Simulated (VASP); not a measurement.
## Yb: single point with HSE06

The system is Yb.

```
Yb
1.0
    -2.19745    2.19745    2.19745
     2.19745   -2.19745    2.19745
     2.19745    2.19745   -2.19745
Yb
1
Direct
  0.00000 0.00000 0.00000
```

This isn't the form of Yb at room conditions, which is fcc.

- Program: VASP 6.6.1
- Task: single point
- Functional: HSE06
- Potentials or basis: VASP PAW PBE potentials, release 64 (Yb)
- Cutoff: 520 eV
- k mesh: 8 × 8 × 8
- Occupations: gaussian, width 0.05 eV
- Spin: no spin polarisation

```
Pressure               : -1.0 GPa
Band gap on the k mesh : zero (bands 12 and 13 overlap by 0.59 eV)
```

Levels at points of the mesh, in eV from the Fermi level:
```
           k point  band 10  band 11  band 12  band 13  band 14  band 15
(0.00, 0.00, 0.00)    -1.66    -1.66    -1.64     3.54     3.54     3.54
(0.50, 0.00, 0.00)    -1.66    -1.65    -1.61     0.14     1.95     4.85
(0.50, 0.50, 0.50)    -1.63    -1.63    -0.09    -0.09     4.65     4.65
```

Run time: 47 min on 4 MPI ranks on Intel(R) Xeon(R) 6975P-C (Granite Rapids), with other jobs on the host, peak memory 0.3 GiB a rank.

Caveat: the PAW data sets were made with another functional, which shifts forces and pressure a little; spin-orbit coupling is left out, which moves the levels of the heavy elements. Spin polarisation is off, so any magnetic state and its effect on volume and gap are missing.
